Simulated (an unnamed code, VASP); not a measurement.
## NiMoIrPdW: VASP beside the unnamed code

The input INCAR:

```
SYSTEM = NiMoIrPdW
ALGO     = Normal         ! electronic algorithm
EDIFF    = 1E-6           ! SCF threshold, eV
ENCUT    = 520            ! plane-wave cutoff, eV
GGA      = PE             ! functional
ISIF     = 2              ! what is computed and relaxed
ISMEAR   = -1             ! smearing method
ISPIN    = 2              ! spin polarisation
LASPH    = .True.         ! aspherical terms in the spheres
LCHARG   = .False.        ! write CHGCAR
LMAXMIX  = 4              ! l up to which the mixer works
LORBIT   = 11             ! projections on sites
LREAL    = .False.        ! projectors in reciprocal space
LWAVE    = .False.        ! write WAVECAR
MAGMOM   = 1 1 0 0.6 0    ! initial moments
NBANDS   = 40             ! bands
NELM     = 150            ! most SCF steps
PREC     = Accurate       ! precision mode
SIGMA    = 0.05           ! smearing width, eV
```

The input KPOINTS:

```
k-points
0
Gamma
  5 5 4
  0 0 0
```

Contents of POSCAR:

```
NiMoIrPdW
1.0
    4.0906566435      0.0000000000      0.0000000000
   -2.0453283217      3.5426149963      0.0000000000
    0.0000000000      0.0000000000      5.3430879184
Ni Mo Pd Ir W
1 1 1 1 1
Direct
    0.0000000000      0.0000000000      0.0222100000
    0.6666700000      0.3333300000      0.4599600000
    0.3333300000      0.6666700000      0.7460100000
    0.3333300000      0.6666700000      0.2564100000
    0.6666700000      0.3333300000      0.9998500000
```

Contents of input.yaml:

```yaml
crystal:
  lattice:
    - [4.0906566435, 0.0, 0.0]
    - [-2.0453283217, 3.5426149963, 0.0]
    - [0.0, 0.0, 5.3430879184]
  atoms:
    - { symbol: Ni, position: [0.0, 0.0, 0.02221], spin: 1.0 }
    - { symbol: Mo, position: [0.66667, 0.33333, 0.45996], spin: 1.0 }
    - { symbol: Pd, position: [0.33333, 0.66667, 0.74601] }
    - { symbol: Ir, position: [0.33333, 0.66667, 0.25641], spin: 0.6 }
    - { symbol: W, position: [0.66667, 0.33333, 0.99985] }
kpoints:
  mp_grid: { grid: [5, 5, 4] }
scf:
  occupations: { method: fermi_dirac, width: 0.05 }
hamiltonian:
  xc: pbe
  pseudopotentials: { kind: all_electron, lapw: { basis_error: 0.003 } }
magnetization:
  spin_polarized: true
output:
  forces: true
  stress: true
  eigenvalues: true
```

Change from the starting cell: volume scaled by 0.96.

Alike in both runs: task single point; functional PBE; k mesh 5 × 5 × 4; occupations fermi-dirac, width 0.05 eV; collinear spin.

|  | VASP | unnamed code |
| --- | --- | --- |
| version | VASP 6.6.1 | unnamed code |
| potentials or method | VASP PAW PBE potentials, release 64 (Ni, Mo_sv, Pd, Ir, W_sv), cutoff 520 eV | all-electron LAPW, scalar-relativistic |

|  | VASP | unnamed code | unnamed code less VASP |
| --- | --- | --- | --- |
| gap on the k mesh at the Fermi level (eV) | none | none | - |
| pressure (GPa) | 10.5 | 10.2 | -0.28 |
| traceless stress, the component that is largest in VASP (GPa) | 0.71 | 0.73 | +0.021 |
| rms of the force components (eV/Å) | 0.158 | 0.139 | -0.0189 |
| net moment per atom (μB) | 0.00 | 0.00 | 0.000 |

Atom by atom the forces differ by 0.019 eV/Å (rms over components). A gap of «none» marks a metal or a gap that the smearing closes. The unnamed code ran all-electron here, and VASP with PAW potentials.

Neither program's run includes spin-orbit coupling. Noted on the unnamed code's run: the k mesh is thin for a metal, which can move the energy by tens of meV per atom.

How long it took:

- unnamed code: 23 s of wall time on 8 threads of an Intel Xeon 6975P-C (Granite Rapids), started by `dft run input.yaml --threads 8 --pin off --max-ram 24576MiB --backend cpu --events-out ev --progress --plain --runs-dir out`.

Each time is that of a single run on a shared host, so it is rough. A time includes anything else that the run computed. The unnamed code was a development build.
